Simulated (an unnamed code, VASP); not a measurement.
## One calculation of SrMo, two programs

```
Sr Mo
1.0
     2.91300    0.00000    0.00000
     0.00000    2.91300    0.00000
     0.00000    0.00000    5.42533
Sr Mo
1 1
Direct
  0.50000 0.50000 0.50000
  0.00000 0.00000 0.00000
```

Alike in both runs: functional PBE; k mesh 18 × 18 × 10; occupations gaussian, width 0.1 eV; no spin polarisation.

The unnamed code relaxed the structure, and its values are those at the end. VASP's run is a single point on that final structure, the one shown.

```csv
,VASP,unnamed code
version,VASP 6.6.1,unnamed code
potentials or method,"VASP PAW PBE potentials, release 64 (Sr_sv, Mo_sv)","scalar-relativistic, plane waves, PAW"
plane-wave cutoff (eV),520,420
valence electrons in the cell,24,24
```

|  | VASP | unnamed code | unnamed code less VASP |
| --- | --- | --- | --- |
| gap on the k mesh at the Fermi level (eV) | none | none | - |
| pressure (GPa) | 0.4 | 0.0 | -0.40 |

A gap of «none» marks a metal or a gap that the smearing closes.

How long it took:

|  | unnamed code | VASP |
| --- | --- | --- |
| wall time | 38 s | not given |
| run on | 1 thread | 1 core |
| processor | Arm Neoverse V2 | Intel Xeon 8259CL |
| launch command | `dft run input.yaml --threads 1 --pin off --max-ram 2560MiB --backend cpu --events-out ev --progress --plain --runs-dir out` | `mpirun -np 1 vasp_std > vasp.out` |

Each run was timed once on a host shared with other jobs, which can slow it. The unnamed code's time covers its whole relaxation, of 3 steps. The unnamed code was a development build.
